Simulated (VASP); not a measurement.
Wanted: the native input for a VASP 6.6.1 run.

```yaml
Task: single point
Functional: PBEsol
Potentials_or_basis: VASP PAW PBE potentials, release 64 (Ca_sv, F)
Cutoff: 600 eV
k_mesh: 6 × 6 × 6
Occupations: gaussian, width 0.05 eV
Spin: no spin polarisation
Dipole_correction: no
Further_INCAR_settings: ALGO = Normal; EDIFF = 1e-06; NBANDS = 19
```

The structure of CaF2 lies in POSCAR:

```
CaF2
1.0
    0.0000000000      2.7310000000      2.5944500000
    2.7310000000      0.0000000000      2.5944500000
    2.7310000000      2.7310000000      0.0000000000
Ca F
1 2
Direct
    0.0000000000      0.0000000000      0.0000000000
    0.2500000000      0.2500000000      0.2500000000
    0.7500000000      0.7500000000      0.7500000000
```

One way to write it, as run:

INCAR

```
SYSTEM = CaF2
PREC = Accurate ; ENCUT = 600
EDIFF = 1E-6 ; ISMEAR = 0
SIGMA = 0.05 ; LREAL = .FALSE.
LASPH = .TRUE. ; NELM = 120
ALGO = Normal ; ISIF = 2
LWAVE = .FALSE. ; LCHARG = .TRUE.
GGA = PS ; LELF = .TRUE.
LVHAR = .TRUE. ; NBANDS = 19
GGA_COMPAT = .FALSE.
```

KPOINTS

```
Automatic mesh
0
G
  6 6 6
  0 0 0
```

Potentials or basis: VASP PAW PBE potentials, release 64 (Ca_sv, F).

Run with:

```sh
$ cat potpaw_PBE.64/Ca_sv/POTCAR potpaw_PBE.64/F/POTCAR > POTCAR
$ mpirun -np 1 vasp_std > vasp.out
```

Results of the run:

```yaml
Pressure: 3.0 GPa
Band_gap_on_the_k_mesh: 7.12 eV (least direct gap 7.34 eV)
```

Caveat: the stress differs along the axes, from 1 to 7 GPa; the PAW data sets were made with another functional, which shifts forces and pressure a little.

Run time: 35 s on 1 thread of Intel(R) Xeon(R) Platinum 8259CL CPU @ 2.50GHz (Skylake/Cascade Lake), on a shared host, peak memory 0.18 GiB.
